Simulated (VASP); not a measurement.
Input of a VASP 6.6.1 run:

Contents of INCAR:

```
SYSTEM = Al3Pd
PREC = Accurate
ENCUT = 500
EDIFF = 1E-6
ISMEAR = -1
SIGMA = 0.05
LREAL = .False.
LASPH = .True.
NELM = 120
ALGO = Normal
ISIF = 2
LWAVE = .False.
LCHARG = .True.
GGA = PS
LELF = .True.
LVHAR = .True.
NBANDS = 18
GGA_COMPAT = .False.
```

KPOINTS

```
Automatic mesh
0
Gamma
  7 7 7
  0 0 0
```

Contents of POSCAR:

```
Al3Pd
1.0
    3.9253643132      0.0000000000      0.0000000000
    0.0000000000      3.9253643132      0.0000000000
    0.0000000000      0.0000000000      3.9253643132
Pd Al
1 3
Direct
    0.0000000000      0.0000000000      0.0000000000
    0.5000000000      0.5000000000      0.0000000000
    0.5000000000      0.0000000000      0.5000000000
    0.0000000000      0.5000000000      0.5000000000
```

Potentials or basis: VASP PAW PBE potentials, release 64 (Pd, Al).

Launch:

```console
$ cat potpaw_PBE.64/Pd/POTCAR potpaw_PBE.64/Al/POTCAR > POTCAR
$ mpirun -np 1 vasp_std > vasp.out
```

**Question.** Predict the band gap on the k mesh.

**Answer.** Zero (an odd number of electrons rules out a gap without spin polarisation).

**Question.** Predict the pressure.

**Answer.** 0.1 GPa.

Caveat: the PAW data sets were made with another functional, which shifts forces and pressure a little.

Run time: the PBEsol single point behind this (4 atoms in its input) took 23 s on one MPI rank of Intel Xeon (Emerald Rapids). The host was shared with other jobs, which can slow a run.
